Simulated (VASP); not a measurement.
# WSeS in VASP: single point with PBEsol+D3(BJ)

Aim: the single point of WSeS with PBEsol+D3(BJ).

Program: VASP 6.6.1. These are calculated values, not measurements. Logs are shortened: lines on timing, memory, paths and dates and some standing lists are left out, and cuts for length are marked.

## Step 1: The cell of the first run

The cell holds a slab with vacuum, 3 atoms: a = 3.124 Å, b = 3.124 Å, c = 24.540 Å, α = 90.00°, β = 90.00°, γ = 120.00°.

## Step 2: Single point, PBEsol+D3(BJ)

File INCAR:

```
SYSTEM = WSeS
  PREC = Accurate
  ENCUT = 400
  EDIFF = 1E-6
  ISMEAR = 0
  SIGMA = 0.04
  LREAL = .False.
  LASPH = .True.
  NELM = 120
  ALGO = Normal
  ISIF = 2
  LWAVE = .False.
  LCHARG = .False.
  LDIPOL = .True.
  IDIPOL = 3
  DIPOL = 0.5 0.5 0.620
  GGA = PS
  IVDW = 12
  NBANDS = 20
  GGA_COMPAT = .False.
  NELMDL = -8
```

File KPOINTS:

```
Automatic mesh
0
Gamma
  12 12 1
  0 0 0
```

File POSCAR:

```
WSeS
1.0
    3.1238468293      0.0000000000      0.0000000000
   -1.5619234146      2.7053307117      0.0000000000
    0.0000000000      0.0000000000     24.5400000000
S W Se
1 1 1
Direct
    0.0000000000      0.0000000000      0.5544125776
    0.3333333333      0.6666666667      0.6178291850
    0.0000000000      0.0000000000      0.6885585289
```

Potentials or basis: VASP PAW PBE potentials, release 64 (S, W_sv, Se).

Run with:

```console
cat potpaw_PBE.64/S/POTCAR potpaw_PBE.64/W_sv/POTCAR potpaw_PBE.64/Se/POTCAR > POTCAR
mpirun -np 1 vasp_std > vasp.out
```

OUTCAR:

```text
SYSTEM = WSeS
   PREC = Accurate
   ENCUT = 400
   EDIFF = 1E-6
   ISMEAR = 0
   LREAL = .False.
   LASPH = .True.
   NELM = 120
   ISIF = 2
   GGA = PS
   IVDW = 12
   NELMDL = -8
 IVDW          = 12

 ion  position               nearest neighbor table
   1  0.000  0.000  0.554-   2 2.38   2 2.38   2 2.38
   2  0.333  0.667  0.618-   1 2.38   1 2.38   1 2.38   3 2.50   3 2.50   3 2.50
   3  0.000  0.000  0.689-   2 2.50   2 2.50   2 2.50

  LATTYP: Found a hexagonal cell.
 ALAT       =     3.1238468293
 C/A-ratio  =     7.8556988678

  Lattice vectors:

 A1 = (   3.1238468293,   0.0000000000,   0.0000000000)
 A2 = (  -1.5619234146,   2.7053307117,   0.0000000000)
 A3 = (   0.0000000000,   0.0000000000,  24.5400000000)

Analysis of symmetry for initial positions (statically):
=====================================================================
 Subroutine PRICEL returns:
 Original cell was already a primitive cell.

 Routine SETGRP: Setting up the symmetry group for a
 hexagonal supercell.

 Subroutine GETGRP returns: Found  6 space group operations
 (whereof  6 operations were pure point group operations)
 out of a pool of 24 trial point group operations.

The static configuration has the point symmetry C_3v.

Analysis of symmetry for dynamics (positions and initial velocities):
=====================================================================
 Subroutine PRICEL returns:
 Original cell was already a primitive cell.

 Routine SETGRP: Setting up the symmetry group for a
 hexagonal supercell.

 Subroutine GETGRP returns: Found  6 space group operations
 (whereof  6 operations were pure point group operations)
 out of a pool of 24 trial point group operations.

The dynamic configuration has the point symmetry C_3v.

 Subroutine INISYM returns: Found  6 space group operations
 (whereof  6 operations are pure point group operations),
 and found     1 'primitive' translations

----------------------------------------------------------------------------------------

                                     Primitive cell

  volume of cell :     207.3885

  direct lattice vectors                    reciprocal lattice vectors
     3.123846829  0.000000000  0.000000000     0.320118128  0.184820288  0.000000000
    -1.561923415  2.705330712  0.000000000     0.000000000  0.369640575  0.000000000
     0.000000000  0.000000000 24.540000000     0.000000000  0.000000000  0.040749796

  length of vectors
     3.123846829  3.123846829 24.540000000     0.369640575  0.369640575  0.040749796

  position of ions in fractional coordinates (direct lattice)
     0.000000000  0.000000000  0.554412578
     0.333333333  0.666666667  0.617829185
     0.000000000  0.000000000  0.688558529

  ion indices of the primitive-cell ions
   primitive index   ion index
                 1           1
                 2           2
                 3           3

----------------------------------------------------------------------------------------

 KPOINTS: Automatic mesh

Automatic generation of k-mesh.
 Grid dimensions read from file:
 generate k-points for:   12   12    1

 Generating k-lattice:

  Cartesian coordinates                     Fractional coordinates (reciprocal lattice)
     0.026676511  0.015401691  0.000000000     0.083333333  0.000000000  0.000000000
     0.000000000  0.030803381  0.000000000     0.000000000  0.083333333  0.000000000
     0.000000000  0.000000000  0.040749796     0.000000000  0.000000000  1.000000000

  Length of vectors
     0.030803381  0.030803381  0.040749796

  Shift w.r.t. Gamma in fractional coordinates (k-lattice)
     0.000000000  0.000000000  0.000000000

 Subroutine IBZKPT returns following result:
 ===========================================

 Found     19 irreducible k-points:

 Following reciprocal coordinates:
            Coordinates               Weight
  0.000000  0.000000  0.000000      1.000000
  0.083333  0.000000  0.000000      6.000000
  0.166667  0.000000  0.000000      6.000000
  0.250000  0.000000  0.000000      6.000000
  0.333333  0.000000  0.000000      6.000000
  0.416667  0.000000  0.000000      6.000000
[... 11 lines left out ...]
  0.333333  0.250000  0.000000     12.000000
  0.333333  0.333333  0.000000      2.000000
   k-points           NKPTS =     19   k-points in BZ     NKDIM =     19   number of bands    NBANDS=     20
   number of dos      NEDOS =    301   number of ions     NIONS =      3
   total plane-waves  NPLWV =  64000
   dimension x,y,z NGX =    20 NGY =   20 NGZ =  160
   dimension x,y,z NGXF=    40 NGYF=   40 NGZF=  320
   ions per type =               1   1   1
   NGX,Y,Z   is equivalent  to a cutoff of  10.64, 10.64, 10.84 a.u.
   NGXF,Y,Z  is equivalent  to a cutoff of  21.29, 21.29, 21.68 a.u.
 SYSTEM =  WSeS
   PREC   = accura    normal or accurate (medium, high low for compatibility)
   ISTART =      0    job   : 0-new  1-cont  2-samecut
   ICHARG =      2    charge: 1-file 2-atom 10-const
   ISPIN  =      1    spin polarized calculation?
   LNONCOLLINEAR =      F non collinear calculations
   LSORBIT =      F    spin-orbit coupling
   LASPH  =      T    aspherical Exc in radial PAW
   ENCUT  =  400.0 eV  29.40 Ry    5.42 a.u.   5.09  5.09 40.02*2*pi/ulx,y,z
   NELM   =    120;   NELMIN=  2; NELMDL= -8     # of ELM steps
   EDIFF  = 0.1E-05   stopping-criterion for ELM
   LREAL  =      F    real-space projection
   EDIFFG = 0.1E-04   stopping-criterion for IOM
   NSW    =      0    number of steps for IOM
   IBRION =     -1    ionic relax: 0-MD 1-quasi-New 2-CG
   NFREE  =      0    steps in history (QN), initial steepest desc. (CG)
   ISIF   =      2    stress and relaxation
   ISYM   =      2    0-nonsym 1-usesym 2-fastsym
   POTIM  = 0.5000    time-step for ionic-motion
   TEBEG  =    0.0;   TEEND  =   0.0 temperature during run
   PSTRESS=    0.0 pullay stress
   NELECT =      26.0000    total number of electrons
   NUPDOWN=      -1.0000    fix difference up-down
   EMIN   =  10.00;   EMAX   =-10.00  energy-range for DOS
   EFERMI =   0.00;   METHOD = LEGACY
   ISMEAR =     0;   SIGMA  =   0.04  broadening in eV -4-tet -1-fermi 0-gaus
   EFERMI_NEDOS =   21; number of points for ismear=-14 and -15
   IALGO  =     38    algorithm
   IMIX   =      4    mixing-type and parameters
     AMIX     =   0.40;   BMIX     =  1.00
     AMIX_MAG =   1.60;   BMIX_MAG =  1.00
  volume/ion in A,a.u.               =      69.13       466.51
  Fermi-wavevector in a.u.,A,eV,Ry     =   0.819353  1.548353  9.134127  0.671339
  Thomas-Fermi vector in A             =   1.930143
   LORBIT       =      0    0 simple, 1 ext, 2 COOP (PROOUT), +10 PAW based schemes
   GGA     = PS    functional components
   LHFCALC =     F    Hartree Fock is set to
   AEXX    =    0.0000 exact exchange contribution
   IVDW    =    12    specifies the selected vdW correction
   LEPSILON=     F    determine dielectric tensor
   LRPA    =     F    only Hartree local field effects (RPA)
 non-spin polarized calculation
 Gauss-broadening in eV      SIGMA  =   0.04
  energy-cutoff  :      400.00
  volume of cell :      207.39
 maximum number of plane-waves:      3795
   NGX = 11   NGY = 11   NGZ = 81

 dipolmoment           0.000000      0.000000      0.000018 electrons x Angstroem

 number of electron      25.9999998 magnetization

 dipolmoment           0.000000      0.000000     -0.032877 electrons x Angstroem

 Free energy of the ion-electron system (eV)
  ---------------------------------------------------
  ext. energy  EPLUGINS =         0.00000000
  ---------------------------------------------------
  free energy    TOTEN  =       -24.14176746 eV

  energy without entropy =      -24.14176746  energy(sigma->0) =      -24.14176746

 E-fermi :  -1.8427     XC(G=0):  -3.3398

 val. band max:       -2.1857060958   @ k =   0.3333   0.3333   0.0000
 cond. band min:      -0.4825420058   @ k =   0.1667   0.1667   0.0000
 fundamental gap:      1.7031640900
 Fermi energy:        -1.8426975011

 k-point     1 :       0.0000    0.0000    0.0000
  band No.  band energies     occupation
      1     -75.9599      2.00000
      2     -40.3042      2.00000
      3     -40.0286      2.00000
      4     -40.0286      2.00000
      5     -17.3879      2.00000
      6     -15.8152      2.00000
[... 12 lines left out ...]
     19       3.1529      0.00000
     20       3.1959      0.00000

 k-point     2 :       0.0833    0.0000    0.0000
  band No.  band energies     occupation
      1     -75.9584      2.00000
      2     -40.2990      2.00000
      3     -40.0566      2.00000
      4     -40.0351      2.00000
      5     -17.2619      2.00000
      6     -15.7546      2.00000
[... 12 lines left out ...]
     19       3.3338      0.00000
     20       3.3749      0.00000

 k-point     3 :       0.1667    0.0000    0.0000
  band No.  band energies     occupation
      1     -75.9544      2.00000
      2     -40.2848      2.00000
      3     -40.1324      2.00000
      4     -40.0526      2.00000
      5     -16.8998      2.00000
      6     -15.5816      2.00000
[... 12 lines left out ...]
     19       3.7608      0.00000
     20       3.8174      0.00000

 k-point     4 :       0.2500    0.0000    0.0000
  band No.  band energies     occupation
      1     -75.9488      2.00000
      2     -40.2653      2.00000
      3     -40.2344      2.00000
      4     -40.0765      2.00000
      5     -16.3509      2.00000
      6     -15.3239      2.00000
[... 314 lines left out ...]
 k-point    18 :       0.3333    0.2500    0.0000
  band No.  band energies     occupation
      1     -75.9357      2.00000
      2     -40.3634      2.00000
      3     -40.2426      2.00000
      4     -40.2187      2.00000
      5     -14.6545      2.00000
      6     -14.4984      2.00000
[... 12 lines left out ...]
     19       5.5457      0.00000
     20       6.7631      0.00000

 k-point    19 :       0.3333    0.3333    0.0000
  band No.  band energies     occupation
      1     -75.9350      2.00000
      2     -40.3301      2.00000
      3     -40.2929      2.00000
      4     -40.2161      2.00000
      5     -14.5564      2.00000
      6     -14.4154      2.00000
[... 12 lines left out ...]
     19       4.9973      0.00000
     20       7.0149      0.00000

------------------------ aborting loop because EDIFF is reached ----------------------------------------

 vacuum level on the upper side and lower side of the slab       (xc-potential included)        -0.355         0.334

 Edisp (eV)   -0.84618

 E8    (eV) :    -0.5808

  FORCE on cell =-STRESS in cart. coord.  units (eV):
  Direction    XX          YY          ZZ          XY          YZ          ZX
  --------------------------------------------------------------------------------------
  -------------------------------------------------------------------------------------
  Total       1.95496     1.95496     0.31800     0.00000    -0.00000     0.00000
  in kB      15.10305    15.10305     2.45667     0.00000    -0.00000     0.00000
  external pressure =       10.89 kB  Pullay stress =        0.00 kB

 VOLUME and BASIS-vectors are now :
 -----------------------------------------------------------------------------
  energy-cutoff  :      400.00
  volume of cell :      207.39
      direct lattice vectors                 reciprocal lattice vectors
     3.123846829  0.000000000  0.000000000     0.320118128  0.184820288  0.000000000
    -1.561923415  2.705330712  0.000000000     0.000000000  0.369640575  0.000000000
     0.000000000  0.000000000 24.540000000     0.000000000  0.000000000  0.040749796

 POSITION                                       TOTAL-FORCE (eV/Angst)
 -----------------------------------------------------------------------------------
      0.00000      0.00000     13.60528         0.000000     -0.000000     -0.135991
     -0.00000      1.80355     15.16153         0.000000      0.000000      0.056971
      0.00000      0.00000     16.89723        -0.000000     -0.000000      0.079019
 -----------------------------------------------------------------------------------
    total drift:                                0.000000     -0.000000      0.000192

  FREE ENERGIE OF THE ION-ELECTRON SYSTEM (eV)
  ---------------------------------------------------
  free  energy   TOTEN  =       -24.9879461002 eV

  energy  without entropy=      -24.9879461002  energy(sigma->0) =      -24.98794610

 vacuum level on the upper side and lower side of the slab         2.759         3.479
```

It took 3 min on 1 thread of Intel Xeon 8259CL, shared host; peak memory 0.28 GiB.

What came out:

* Free energy: -24.9879 eV
* Largest force: 0.136 eV/Å
* Band gap on the k mesh: 1.70 eV (least direct gap 2.22 eV)
* Dispersion energy per atom: -0.282 eV

Forces on the atoms (eV/Å):
```
S    0.000  0.000 -0.136
W    0.000  0.000  0.057
Se   0.000  0.000  0.079
```

Levels at points of the mesh, in eV from the valence-band top:
| k point | band 11 | band 12 | band 13 | band 14 | band 15 | band 16 |
| --- | --- | --- | --- | --- | --- | --- |
| (0.00, 0.00, 0.00) | -0.97 | -0.97 | -0.45 | 3.26 | 3.26 | 3.56 |
| (0.50, 0.00, 0.00) | -2.40 | -1.01 | -0.68 | 3.15 | 3.20 | 4.05 |

Caveat: the PAW data sets were made with another functional, which shifts forces and pressure a little; spin-orbit coupling is left out, which moves the levels of the heavy elements.
